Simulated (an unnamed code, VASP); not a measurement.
**Two plane-wave programs on GaSb**

```
Ga Sb
1.0
     0.01766    3.06856    3.04652
     3.06856    0.01766    3.04652
     3.08623    3.08623    0.00000
Ga Sb
1 1
Direct
  0.00085 0.00085 0.99915
  0.24915 0.24915 0.25085
```

Change from the starting cell: strained cell.

Alike in both runs: functional PBEsol; k mesh 10 × 10 × 10; occupations gaussian, width 0.1 eV; no spin polarisation.

The unnamed code relaxed the structure, and its values are those at the end. VASP's run is a single point on that final structure, the one shown.

```csv
,VASP,unnamed code
version,VASP 6.6.1,unnamed code
potentials or method,"VASP PAW PBE potentials, release 64 (Ga_d, Sb), cutoff 520 eV","scalar-relativistic, plane waves, PAW"
valence electrons in the cell,18,28
```

|  | VASP | unnamed code | unnamed code less VASP |
| --- | --- | --- | --- |
| gap on the k mesh at the Fermi level (eV) | none | none | - |
| pressure (GPa) | -0.2 | -0.3 | -0.10 |

VASP's potentials were made for PBE, not for PBEsol. A gap of «none» marks a metal or a gap that the smearing closes. VASP's potentials hold 18 valence electrons a cell and the unnamed code's 28, so a difference there can come from the potentials and not from the codes. The unnamed code's warnings: stress scf threshold loose.

Spin-orbit coupling is off throughout.

How long it took:

|  | unnamed code | VASP |
| --- | --- | --- |
| wall time | 9.1 s | not given |
| run on | 4 threads | 1 core |
| processor | AMD EPYC 7R43 (Zen 3) | Intel Xeon 6975P-C (Granite Rapids) |
| launch command | `dft run input.yaml --threads 4 --pin off --max-ram 10240MiB --backend cpu --events-out ev --progress --plain --runs-dir out` | `mpirun -np 1 vasp_std > vasp.out` |

Each run was timed once on a host shared with other jobs, which can slow it. The unnamed code's time covers its whole relaxation, of 3 steps. The unnamed code was a development build.
